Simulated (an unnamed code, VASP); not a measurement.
## Ti in VASP and in the unnamed code

INCAR

```
PREC = Accurate ; ENCUT = 600
EDIFF = 1E-7 ; ISMEAR = 0
SIGMA = 0.1 ; LREAL = False
LASPH = True ; NELM = 80
ALGO = Fast ; ISIF = 3
LWAVE = False ; LCHARG = False
GGA = PE ; IBRION = 2
NSW = 100 ; EDIFFG = -0.01
```

File KPOINTS:

```
regular mesh
0
Gamma
  18 18 6
```

Contents of POSCAR:

```
Ti
1.0
    2.9213764751      0.0000000000      0.0000000000
   -1.4606882375      2.5299862414      0.0000000000
    0.0000000000      0.0000000000      9.4366329002
Ti
4
Direct
    0.0000000000      0.0000000000      0.5000000000
    0.0000000000      0.0000000000      0.0000000000
    0.3333333333      0.6666666667      0.7500000000
    0.6666666667      0.3333333333      0.2500000000
```

Input for the unnamed code:

```yaml
crystal:
  lattice:
    - [2.9213764751, 0.0, 0.0]
    - [-1.4606882375, 2.5299862414, 0.0]
    - [0.0, 0.0, 9.4366329002]
  atoms:
    - { symbol: Ti, position: [0.0, 0.0, 0.5] }
    - { symbol: Ti, position: [0.0, 0.0, 0.0] }
    - { symbol: Ti, position: [0.3333333333, 0.6666666667, 0.75] }
    - { symbol: Ti, position: [0.6666666667, 0.3333333333, 0.25] }
basis:
  ecutwfc: 420
kpoints:
  mp_grid: { grid: [18, 18, 6] }
hamiltonian:
  xc: pbe
scf:
  occupations: { method: gaussian, width: 0.1 }
output:
  forces: true
  stress: true
  eigenvalues: true
relax:
  adjacent_minimum: "off"
  f_tol: 0.01
  max_steps: 80
  cell: { stress_tol: 0.05 }
```

Alike in both runs: task relaxation of cell and atoms; functional PBE; k mesh 18 × 18 × 6; occupations gaussian, width 0.1 eV; no spin polarisation.

|  | VASP | unnamed code |
| --- | --- | --- |
| version | VASP 6.6.1 | unnamed code |
| potentials or method | VASP PAW PBE potentials, release 64 (Ti_sv) | scalar-relativistic, plane waves, PAW |
| plane-wave cutoff (eV) | 600 | 420 |
| valence electrons in the cell | 48 | 48 |

VASP gave:

```
gap on the k mesh at the Fermi level, each at its own relaxed structure (eV)  : none
relaxed volume (Å³/atom)                                                      : 17.43
relaxed length of the cell vector where the two differ most in proportion (Å) : 2.934
```

Question: Estimate the unnamed code's values.

Answer: gap on the k mesh at the Fermi level, each at its own relaxed structure (eV): none; relaxed volume (Å³/atom): 17.48; relaxed length of the cell vector where the two differ most in proportion (Å): 2.936.

A gap of «none» marks a metal or a gap that the smearing closes.
